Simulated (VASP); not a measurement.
A run of VASP 6.6.1 is set up as follows.

INCAR

```
SYSTEM = GeN
  PREC = Accurate
  ENCUT = 600
  EDIFF = 1E-6
  ISMEAR = 0
  SIGMA = 0.2
  LREAL = .FALSE.
  LASPH = .TRUE.
  NELM = 120
  ALGO = Normal
  ISIF = 2
  LWAVE = .FALSE.
  LCHARG = .FALSE.
  GGA = PE
  NBANDS = 27
  GGA_COMPAT = .FALSE.
```

Contents of KPOINTS:

```
Automatic mesh
0
G
  7 7 3
  0 0 0
```

Contents of POSCAR:

```
GeN
1.0
    3.0916481370      0.0000000000      0.0000000000
   -1.5458240685      2.6774458262      0.0000000000
    0.0000000000      0.0000000000      7.3067989763
Ge N
2 2
Direct
    0.0000000000      0.0000000000      0.8263021058
    0.0000000000      0.0000000000      0.1736978942
    0.6666666667      0.3333333333      0.7384518837
    0.3333333333      0.6666666667      0.2615481163
```

Potentials or basis: VASP PAW PBE potentials, release 64 (Ge_d, N).

The run is started by

```bash
$ cat potpaw_PBE.64/Ge_d/POTCAR potpaw_PBE.64/N/POTCAR > POTCAR
$ mpirun -np 1 vasp_std > vasp.out
```

(1) Predict the pressure.

(2) Predict the largest force.

(3) Predict the band gap on the k mesh.

## Answers

(1) -0.2 GPa.

(2) 0.018 eV/Å.

(3) 0.98 eV (least direct gap 1.36 eV).

Timing: the PBE single point behind this (4 atoms in its input) took 67 s on one MPI rank of Intel Xeon 8481C. The host was shared, so the time is rough.
